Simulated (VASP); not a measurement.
Input of a VASP 6.6.1 run:

INCAR

```
  PREC = Accurate
  ENCUT = 400
  EDIFF = 1E-8
  ISMEAR = -1
  SIGMA = 0.05
  LREAL = F
  LASPH = T
  NELM = 120
  ALGO = Normal
  ISIF = 2
  LWAVE = F
  LCHARG = F
  LDIPOL = T
  IDIPOL = 3
  DIPOL = 0.5 0.5 0.500
  GGA = PE
  LEFG = T
  NBANDS = 8
  GGA_COMPAT = F
  NELMDL = -8
```

Contents of KPOINTS:

```
Automatic mesh
0
Gamma
  17 17 1
```

The input POSCAR:

```
Si
1.0
    2.4066861175      0.0000000000      0.0000000000
    0.0000000000      2.4066861175      0.0000000000
    0.0000000000      0.0000000000     16.0000000000
Si
1
Direct
    0.0000000000      0.0000000000      0.5000000000
```

Potentials or basis: VASP PAW PBE potentials, release 64 (Si).

The run is started by

```console
$ cat potpaw_PBE.64/Si/POTCAR > POTCAR
$ mpirun -np 1 vasp_std > vasp.out
```

Task: Estimate the band gap on the k mesh.

Result: Zero (bands 2 and 3 overlap by 1.15 eV).

Electric field gradients, principal values (V/Å²):
```
atom    least   middle  greatest (by size)
1 Si  -25.079  -25.079              50.157
```

Caveat: without QUAD_EFG the Cq values of the log hold for a quadrupole moment of 1 mb, not for the nuclei.

Run time: the VASP run behind this took 20 s on one MPI rank of Intel Xeon 8481C. The host was shared with other jobs.
